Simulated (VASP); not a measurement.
Input of a VASP 6.6.1 run:

INCAR

```
SYSTEM = Li2O
PREC = Accurate ; ENCUT = 750
EDIFF = 1E-6 ; ISMEAR = 0
SIGMA = 0.05 ; LREAL = .False.
LASPH = .True. ; NELM = 120
ALGO = Normal ; ISIF = 2
LWAVE = .False. ; LCHARG = .False.
GGA = PE ; NBANDS = 13
GGA_COMPAT = .False.
```

The input KPOINTS:

```
regular mesh
0
Gamma
  8 8 8
  0 0 0
```

POSCAR

```
Li2O
1.0
    0.0000000000      2.3129114561      2.3129114561
    2.3129114561      0.0000000000      2.3129114561
    2.3129114561      2.3129114561      0.0000000000
Li O
2 1
Direct
    0.2212483589      0.2787516411      0.2212483589
    0.7212483589      0.7787516411      0.7212483589
    0.0249436076     -0.0249436076      0.0249436076
```

Potentials or basis: VASP PAW PBE potentials, release 64 (Li_sv, O).

The run is started by

```sh
$ cat potpaw_PBE.64/Li_sv/POTCAR potpaw_PBE.64/O/POTCAR > POTCAR
$ mpirun -np 1 vasp_std > vasp.out
```

**Question.** Predict the largest force.

**Answer.** 1.216 eV/Å.

**Question.** Predict the pressure.

**Answer.** 2.9 GPa.

**Question.** Estimate the band gap on the k mesh.

**Answer.** 4.81 eV (least direct gap 5.09 eV).

Forces on the atoms (eV/Å):
```
Li   0.000  0.608  0.000
Li   0.000  0.608  0.000
O    0.000 -1.216  0.000
```

Caveat: the cell differs from its parent crystal (atoms displaced along a vibrational mode); forces of over 1 eV/Å act on the atoms, so gaps and moduli don't describe the material at rest. A k mesh can miss the band edges.

Timing: the PBE single point behind this (3 atoms in its input) took 42 s on one MPI rank of Intel Xeon 8259CL. The host was shared with other jobs, which can slow a run.
